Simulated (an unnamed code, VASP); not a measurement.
One calculation of AlN, two programs

INCAR

```
ALGO = Normal
EDIFF = 1E-7
EDIFFG = -0.01
ENCUT = 520
IBRION = 2
ISIF = 2
ISMEAR = 0
LASPH = T
LCHARG = F
LREAL = F
LWAVE = F
NELM = 60
NSW = 50
PREC = Accurate
SIGMA = 0.05
```

The input KPOINTS:

```
k-points
0
Gamma
  9 9 6
```

The input POSCAR:

```
AlN
1.0
    2.9960000000      0.0000000000      0.0000000000
   -1.4980000000      2.5946121098      0.0000000000
    0.0000000000      0.0000000000      4.5481000000
Al N
2 2
Direct
    0.3333333333      0.6666666667      0.0015210172
    0.6666666667      0.3333333333      0.5015210172
    0.3333333333      0.6666666667      0.3834789828
    0.6666666667      0.3333333333      0.8834789828
```

Input for the unnamed code:

```yaml
crystal:
  lattice:
    - [2.996, 0.0, 0.0]
    - [-1.498, 2.5946121098, 0.0]
    - [0.0, 0.0, 4.5481]
  atoms:
    - { symbol: Al, position: [0.3333333333, 0.6666666667, 0.0015210172] }
    - { symbol: Al, position: [0.6666666667, 0.3333333333, 0.5015210172] }
    - { symbol: "N", position: [0.3333333333, 0.6666666667, 0.3834789828] }
    - { symbol: "N", position: [0.6666666667, 0.3333333333, 0.8834789828] }
basis:
  ecutwfc: 520.0
kpoints:
  mp_grid: { grid: [9, 9, 6] }
hamiltonian:
  xc: lda
  pseudopotentials: { kind: paw, paw: { folder: soft_1 } }
scf:
  occupations: { method: gaussian, width: 0.05 }
output:
  forces: true
  stress: true
  eigenvalues: true
relax:
  adjacent_minimum: "off"
  f_tol: 0.01
  max_steps: 30
```

Alike in both runs: task relaxation of the atoms; functional LDA; k mesh 9 × 9 × 6; occupations gaussian, width 0.05 eV; no spin polarisation.

|  | VASP | unnamed code |
| --- | --- | --- |
| version | VASP 6.6.1 | unnamed code |
| potentials or method | VASP PAW LDA potentials, release 64 (Al, N), cutoff 520 eV | scalar-relativistic, plane waves, PAW |
| valence electrons in the cell | 16 | 16 |

|  | VASP | unnamed code | unnamed code less VASP |
| --- | --- | --- | --- |
| gap on the k mesh at the Fermi level, each at its own relaxed structure (eV) | 4.82 | 4.84 | +0.021 |

LDA's correlation is that of Perdew and Zunger in VASP and of Perdew and Wang (1992) in the unnamed code. The unnamed code's warnings: stress scf threshold loose.

Time and hardware:

- unnamed code: 11 s of wall time on 1 thread of an Intel Xeon Platinum 8259CL (Skylake/Cascade Lake), started by `dft run input.yaml --threads 1 --pin off --max-ram 2048MiB --backend cpu --events-out ev --progress --plain --runs-dir out`.

Each time is that of a single run on a host shared with other jobs, which can slow it. The unnamed code's time covers its whole relaxation, of 5 steps. The unnamed code was a development build. These times show the scale of the cost.
